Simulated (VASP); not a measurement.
# TiAl (Pm-3m) in VASP: further runs

The runs below take TiAl through single point, with PBEsol.

Program: VASP 6.6.1. These are calculated values, not measurements. Logs are shortened: lines on timing, memory, paths and dates and some standing lists are left out, and cuts for length are marked.

## 1. The cell of the first run

Symmetry: Pm-3m, No. 221, cubic system. The conventional cell has a = 3.211 Å, b = 3.211 Å, c = 3.211 Å, α = 90.00°, β = 90.00°, γ = 90.00°. Ti (site symmetry m-3m) has 8 Al at 2.78 Å and 6 Ti at 3.21 Å within 3.7 Å. Within 3.7 Å of Al (site symmetry m-3m) lie 8 Ti at 2.78 Å and 6 Al at 3.21 Å.

## 2. Single point, PBEsol (16.56 Å³/atom)

The input, INCAR:

```
SYSTEM = TiAl
PREC = Accurate
ENCUT = 520
EDIFF = 1E-6
ISMEAR = 0
SIGMA = 0.15
LREAL = .FALSE.
LASPH = .TRUE.
NELM = 60
ALGO = Fast
ISIF = 2
LWAVE = .FALSE.
LCHARG = .FALSE.
GGA = PS
NBANDS = 14
```

The input, KPOINTS:

```
regular mesh
0
G
  16 16 16
  0 0 0
```

The input, POSCAR:

```
TiAl
1.0
    3.2112236094      0.0000000000      0.0000000000
    0.0000000000      3.2112236094      0.0000000000
    0.0000000000      0.0000000000      3.2112236094
Ti Al
1 1
Direct
    0.0000000000      0.0000000000      0.0000000000
    0.5000000000      0.5000000000      0.5000000000
```

Potentials or basis: VASP PAW PBE potentials, release 64 (Ti_sv, Al).

Started as:

```sh
$ cat potpaw_PBE.64/Ti_sv/POTCAR potpaw_PBE.64/Al/POTCAR > POTCAR
$ mpirun -np 1 vasp_std > vasp.out
```

OUTCAR:

```text
SYSTEM = TiAl
   PREC = Accurate
   ENCUT = 520
   EDIFF = 1E-6
   ISMEAR = 0
   LREAL = .FALSE.
   LASPH = .TRUE.
   NELM = 60
   ISIF = 2
   GGA = PS

 ion  position               nearest neighbor table
   1  0.000  0.000  0.000-   2 2.78   2 2.78   2 2.78   2 2.78   2 2.78   2 2.78   2 2.78   2 2.78

   2  0.500  0.500  0.500-   1 2.78   1 2.78   1 2.78   1 2.78   1 2.78   1 2.78   1 2.78   1 2.78

  LATTYP: Found a simple cubic cell.
 ALAT       =     3.2112236094

  Lattice vectors:

 A1 = (   3.2112236094,   0.0000000000,   0.0000000000)
 A2 = (   0.0000000000,   3.2112236094,   0.0000000000)
 A3 = (   0.0000000000,   0.0000000000,   3.2112236094)

Analysis of symmetry for initial positions (statically):
=====================================================================
 Subroutine PRICEL returns:
 Original cell was already a primitive cell.

 Routine SETGRP: Setting up the symmetry group for a
 simple cubic supercell.

 Subroutine GETGRP returns: Found 48 space group operations
 (whereof 48 operations were pure point group operations)
 out of a pool of 48 trial point group operations.

The static configuration has the point symmetry O_h .

Analysis of symmetry for dynamics (positions and initial velocities):
=====================================================================
 Subroutine PRICEL returns:
 Original cell was already a primitive cell.

 Routine SETGRP: Setting up the symmetry group for a
 simple cubic supercell.

 Subroutine GETGRP returns: Found 48 space group operations
 (whereof 48 operations were pure point group operations)
 out of a pool of 48 trial point group operations.

The dynamic configuration has the point symmetry O_h .

 Subroutine INISYM returns: Found 48 space group operations
 (whereof 48 operations are pure point group operations),
 and found     1 'primitive' translations

----------------------------------------------------------------------------------------

                                     Primitive cell

  volume of cell :      33.1140

  direct lattice vectors                    reciprocal lattice vectors
     3.211223609  0.000000000  0.000000000     0.311407775  0.000000000  0.000000000
     0.000000000  3.211223609  0.000000000     0.000000000  0.311407775  0.000000000
     0.000000000  0.000000000  3.211223609     0.000000000  0.000000000  0.311407775

  length of vectors
     3.211223609  3.211223609  3.211223609     0.311407775  0.311407775  0.311407775

  position of ions in fractional coordinates (direct lattice)
     0.000000000  0.000000000  0.000000000
     0.500000000  0.500000000  0.500000000

  ion indices of the primitive-cell ions
   primitive index   ion index
                 1           1
                 2           2

----------------------------------------------------------------------------------------

 KPOINTS: regular mesh

Automatic generation of k-mesh.
 Grid dimensions read from file:
 generate k-points for:   16   16   16

 Generating k-lattice:

  Cartesian coordinates                     Fractional coordinates (reciprocal lattice)
     0.019462986  0.000000000  0.000000000     0.062500000  0.000000000  0.000000000
     0.000000000  0.019462986  0.000000000     0.000000000  0.062500000  0.000000000
     0.000000000  0.000000000  0.019462986     0.000000000  0.000000000  0.062500000

  Length of vectors
     0.019462986  0.019462986  0.019462986

  Shift w.r.t. Gamma in fractional coordinates (k-lattice)
     0.000000000  0.000000000  0.000000000

 Subroutine IBZKPT returns following result:
 ===========================================

 Found    165 irreducible k-points:

 Following reciprocal coordinates:
            Coordinates               Weight
  0.000000  0.000000  0.000000      1.000000
  0.062500  0.000000  0.000000      6.000000
  0.125000  0.000000  0.000000      6.000000
  0.187500  0.000000  0.000000      6.000000
  0.250000  0.000000  0.000000      6.000000
  0.312500  0.000000  0.000000      6.000000
[... 16 lines left out ...]
  0.437500  0.125000  0.000000     24.000000
  0.500000  0.125000  0.000000     12.000000
 [... further k-points ...]
   k-points           NKPTS =    165   k-points in BZ     NKDIM =    165   number of bands    NBANDS=     14
   number of dos      NEDOS =    301   number of ions     NIONS =      2
   total plane-waves  NPLWV =  13824
   dimension x,y,z NGX =    24 NGY =   24 NGZ =   24
   dimension x,y,z NGXF=    48 NGYF=   48 NGZF=   48
   ions per type =               1   1
   NGX,Y,Z   is equivalent  to a cutoff of  12.42, 12.42, 12.42 a.u.
   NGXF,Y,Z  is equivalent  to a cutoff of  24.85, 24.85, 24.85 a.u.
 SYSTEM =  TiAl
   PREC   = accura    normal or accurate (medium, high low for compatibility)
   ISTART =      0    job   : 0-new  1-cont  2-samecut
   ICHARG =      2    charge: 1-file 2-atom 10-const
   ISPIN  =      1    spin polarized calculation?
   LNONCOLLINEAR =      F non collinear calculations
   LSORBIT =      F    spin-orbit coupling
   LASPH  =      T    aspherical Exc in radial PAW
   ENCUT  =  520.0 eV  38.22 Ry    6.18 a.u.   5.97  5.97  5.97*2*pi/ulx,y,z
   NELM   =     60;   NELMIN=  2; NELMDL= -5     # of ELM steps
   EDIFF  = 0.1E-05   stopping-criterion for ELM
   LREAL  =      F    real-space projection
   EDIFFG = 0.1E-04   stopping-criterion for IOM
   NSW    =      0    number of steps for IOM
   IBRION =     -1    ionic relax: 0-MD 1-quasi-New 2-CG
   NFREE  =      0    steps in history (QN), initial steepest desc. (CG)
   ISIF   =      2    stress and relaxation
   ISYM   =      2    0-nonsym 1-usesym 2-fastsym
   POTIM  = 0.5000    time-step for ionic-motion
   TEBEG  =    0.0;   TEEND  =   0.0 temperature during run
   PSTRESS=    0.0 pullay stress
   NELECT =      15.0000    total number of electrons
   NUPDOWN=      -1.0000    fix difference up-down
   EMIN   =  10.00;   EMAX   =-10.00  energy-range for DOS
   EFERMI =   0.00;   METHOD = LEGACY
   ISMEAR =     0;   SIGMA  =   0.15  broadening in eV -4-tet -1-fermi 0-gaus
   EFERMI_NEDOS =   21; number of points for ismear=-14 and -15
   IALGO  =     68    algorithm
   IMIX   =      4    mixing-type and parameters
     AMIX     =   0.40;   BMIX     =  1.00
     AMIX_MAG =   1.60;   BMIX_MAG =  1.00
  volume/ion in A,a.u.               =      16.56       111.73
  Fermi-wavevector in a.u.,A,eV,Ry     =   1.257288  2.375929 21.507717  1.580773
  Thomas-Fermi vector in A             =   2.390954
   LORBIT       =      0    0 simple, 1 ext, 2 COOP (PROOUT), +10 PAW based schemes
   GGA     = PS    functional components
   LHFCALC =     F    Hartree Fock is set to
   AEXX    =    0.0000 exact exchange contribution
   IVDW    =     0    specifies the selected vdW correction
   LEPSILON=     F    determine dielectric tensor
   LRPA    =     F    only Hartree local field effects (RPA)
 non-spin polarized calculation
 RMM-DIIS sequential band-by-band and
 Gauss-broadening in eV      SIGMA  =   0.15
  energy-cutoff  :      520.00
  volume of cell :       33.11
 maximum number of plane-waves:       912
 NGX is ok and might be reduce to    24

 number of electron      14.9999996 magnetization

 Free energy of the ion-electron system (eV)
  ---------------------------------------------------
  ext. energy  EPLUGINS =         0.00000000
  ---------------------------------------------------
  free energy    TOTEN  =       -12.95201864 eV

  energy without entropy =      -12.92240374  energy(sigma->0) =      -12.93721119

 E-fermi :   8.3579     XC(G=0): -11.0592

 val. band max:        8.3542237978   @ k =   0.4375   0.3750   0.2500
 cond. band min:       8.3617041302   @ k =   0.5000   0.3750   0.2500
 fundamental gap:      0.0074803324
 Fermi energy:         8.3579365604

 k-point     1 :       0.0000    0.0000    0.0000
  band No.  band energies     occupation
      1     -48.3660      2.00000
      2     -24.6693      2.00000
      3     -24.6693      2.00000
      4     -24.6693      2.00000
      5      -0.7618      2.00000
      6       6.9940      2.00000
      7       6.9940      2.00000
      8      10.0801      0.00000
      9      10.0801      0.00000
     10      10.0801      0.00000
     11      12.6368      0.00000
     12      12.6368      0.00000
     13      12.6368      0.00000
     14      17.0366      0.00000

 k-point     2 :       0.0625    0.0000    0.0000
  band No.  band energies     occupation
      1     -48.3655      2.00000
      2     -24.6753      2.00000
      3     -24.6688      2.00000
      4     -24.6688      2.00000
      5      -0.7009      2.00000
      6       6.9624      2.00000
      7       7.0210      2.00000
      8       9.9729      0.00000
      9       9.9729      0.00000
     10      10.0873      0.00000
     11      12.3645      0.00000
     12      12.7893      0.00000
     13      12.7893      0.00000
     14      16.9599      0.00000

 k-point     3 :       0.1250    0.0000    0.0000
  band No.  band energies     occupation
      1     -48.3641      2.00000
      2     -24.6923      2.00000
      3     -24.6673      2.00000
      4     -24.6673      2.00000
      5      -0.5195      2.00000
      6       6.8388      2.00000
      7       7.0998      2.00000
      8       9.7134      0.00000
      9       9.7134      0.00000
     10      10.1078      0.00000
     11      11.7914      0.00000
     12      13.1861      0.00000
     13      13.1861      0.00000
     14      16.7334      0.00000

 k-point     4 :       0.1875    0.0000    0.0000
  band No.  band energies     occupation
      1     -48.3619      2.00000
      2     -24.7175      2.00000
      3     -24.6651      2.00000
      4     -24.6651      2.00000
      5      -0.2214      2.00000
      6       6.5514      2.00000
      7       7.2229      2.00000
      8       9.4013      0.00000
      9       9.4013      0.00000
     10      10.1387      0.00000
     11      11.2757      0.00000
     12      13.7318      0.00000
     13      13.7318      0.00000
     14      16.3914      0.00000

 k-point     5 :       0.2500    0.0000    0.0000
  band No.  band energies     occupation
      1     -48.3594      2.00000
      2     -24.7473      2.00000
      3     -24.6625      2.00000
      4     -24.6625      2.00000
      5       0.1872      2.00000
      6       6.0453      2.00000
      7       7.3774      2.00000
      8       9.0998      0.00000
      9       9.0998      0.00000
     10      10.1757      0.00000
     11      10.9997      0.00000
[... 276 lines left out ...]
 k-point    22 :       0.3750    0.1250    0.0000
  band No.  band energies     occupation
      1     -48.3529      2.00000
      2     -24.7988      2.00000
      3     -24.6795      2.00000
      4     -24.6556      2.00000
      5       1.4864      2.00000
      6       4.7260      2.00000
      7       7.6419      2.00000
      8       8.4151      0.58971
      9       8.7149      0.00076
     10      10.0116      0.00000
     11      11.1217      0.00000
     12      14.2266      0.00000
     13      15.9889      0.00000
     14      16.1183      0.00000

 k-point    23 :       0.4375    0.1250    0.0000
  band No.  band energies     occupation
      1     -48.3514      2.00000
      2     -24.8153      2.00000
      3     -24.6779      2.00000
      4     -24.6542      2.00000
      5       2.1059      2.00000
      6       3.9667      2.00000
      7       7.8183      2.00000
      8       8.2564      1.66155
      9       8.5992      0.02294
     10      10.0393      0.00000
     11      11.1891      0.00000
     12      14.5476      0.00000
     13      16.0070      0.00000
     14      16.8606      0.00000

 k-point    24 :       0.5000    0.1250    0.0000
  band No.  band energies     occupation
      1     -48.3509      2.00000
      2     -24.8211      2.00000
      3     -24.6774      2.00000
      4     -24.6536      2.00000
      5       2.5073      2.00000
      6       3.5152      2.00000
      7       7.9186      1.99997
      8       8.1626      1.93444
      9       8.5599      0.05695
     10      10.0492      0.00000
     11      11.2229      0.00000
     12      14.6465      0.00000
     13      16.1599      0.00000
     14      17.1130      0.00000

 [... further k-points ...]

------------------------ aborting loop because EDIFF is reached ----------------------------------------

  FORCE on cell =-STRESS in cart. coord.  units (eV):
  Direction    XX          YY          ZZ          XY          YZ          ZX
  --------------------------------------------------------------------------------------
  -------------------------------------------------------------------------------------
  Total       -1.1224221     -1.1224221     -1.1224221      0.0000000      0.0000000      0.0000000
  in kB      -54.3069155    -54.3069155    -54.3069155      0.0000000      0.0000000      0.0000000
  external PRESSURE =     -54.3069155 kB  Pullay stress =       0.0000000 kB

 VOLUME and BASIS-vectors are now :
 -----------------------------------------------------------------------------
  energy-cutoff  :      520.00
  volume of cell :       33.11
      direct lattice vectors                 reciprocal lattice vectors
     3.211223609  0.000000000  0.000000000     0.311407775  0.000000000  0.000000000
     0.000000000  3.211223609  0.000000000     0.000000000  0.311407775  0.000000000
     0.000000000  0.000000000  3.211223609     0.000000000  0.000000000  0.311407775

 POSITION                                       TOTAL-FORCE (eV/Angst)
 -----------------------------------------------------------------------------------
      0.00000      0.00000      0.00000         0.000000      0.000000      0.000000
      1.60561      1.60561      1.60561         0.000000      0.000000      0.000000
 -----------------------------------------------------------------------------------
    total drift:                                0.000000      0.000000      0.000000

  FREE ENERGIE OF THE ION-ELECTRON SYSTEM (eV)
  ---------------------------------------------------
  free  energy   TOTEN  =       -12.9520186381 eV

  energy  without entropy=      -12.9224037401  energy(sigma->0) =      -12.93721119
```

It took 42 s on 1 thread of Intel Xeon 8481C, shared host; peak memory 0.2 GiB.

What came out:

| Property | Result |
| --- | --- |
| Free energy | -12.9520 eV |
| Pressure | -5.4 GPa |
| Band gap on the k mesh | zero (an odd number of electrons rules out a gap without spin polarisation) |

Caveat: the cell stands under tension; the PAW data sets were made with another functional, which shifts forces and pressure a little.

## 3. Single point, PBEsol (15.30 Å³/atom)

This run uses another cell than the first one, of 15.30 Å³/atom.

The input, INCAR:

```
PREC     = Accurate       # precision mode
ENCUT    = 520            # plane-wave cutoff, eV
EDIFF    = 1E-7           # SCF threshold, eV
ISMEAR   = 0              # smearing method
SIGMA    = 0.15           # smearing width, eV
LREAL    = F              # projectors in reciprocal space
LASPH    = T              # aspherical terms in the spheres
NELM     = 100            # most SCF steps
ALGO     = Fast           # electronic algorithm
ISIF     = 2              # what is computed and relaxed
LWAVE    = F              # write WAVECAR
LCHARG   = F              # write CHGCAR
GGA      = PS             # functional
NBANDS   = 14             # bands
```

The input, KPOINTS:

```
Automatic mesh
0
Gamma
  16 16 16
```

The input, POSCAR:

```
TiAl
1.0
    3.1277426589      0.0000000000      0.0000000000
    0.0000000000      3.1277426589      0.0000000000
    0.0000000000      0.0000000000      3.1277426589
Ti Al
1 1
Direct
    0.0000000000      0.0000000000      0.0000000000
    0.5000000000      0.5000000000      0.5000000000
```

Potentials or basis: VASP PAW PBE potentials, release 64 (Ti_sv, Al).

Started as:

```sh
$ cat potpaw_PBE.64/Ti_sv/POTCAR potpaw_PBE.64/Al/POTCAR > POTCAR
$ mpirun -np 1 vasp_std > vasp.out
```

It took 1.7 min on 1 thread of Intel Xeon 8481C, shared host; peak memory 0.2 GiB.

The run converged. Its results:

* Free energy: -12.9711 eV
* Pressure: 3.5 GPa
* Band gap on the k mesh: zero (an odd number of electrons rules out a gap without spin polarisation)

Levels at points of the mesh, in eV from the Fermi level:
```csv
k point,band 4,band 5,band 6,band 7,band 8,band 9,band 10,band 11
"(0.00, 0.00, 0.00)",-32.86,-9.47,-1.55,-1.55,1.90,1.90,1.90,4.66
"(0.50, 0.00, 0.00)",-32.84,-6.07,-5.33,-0.60,0.15,0.15,2.13,3.22
"(0.50, 0.50, 0.00)",-32.82,-5.14,-2.10,-2.10,-1.54,0.72,0.72,2.94
"(0.50, 0.50, 0.50)",-33.01,-3.25,-3.25,-3.25,0.94,3.01,3.01,3.05
```

Caveat: the cell stands under pressure; the PAW data sets were made with another functional, which shifts forces and pressure a little.
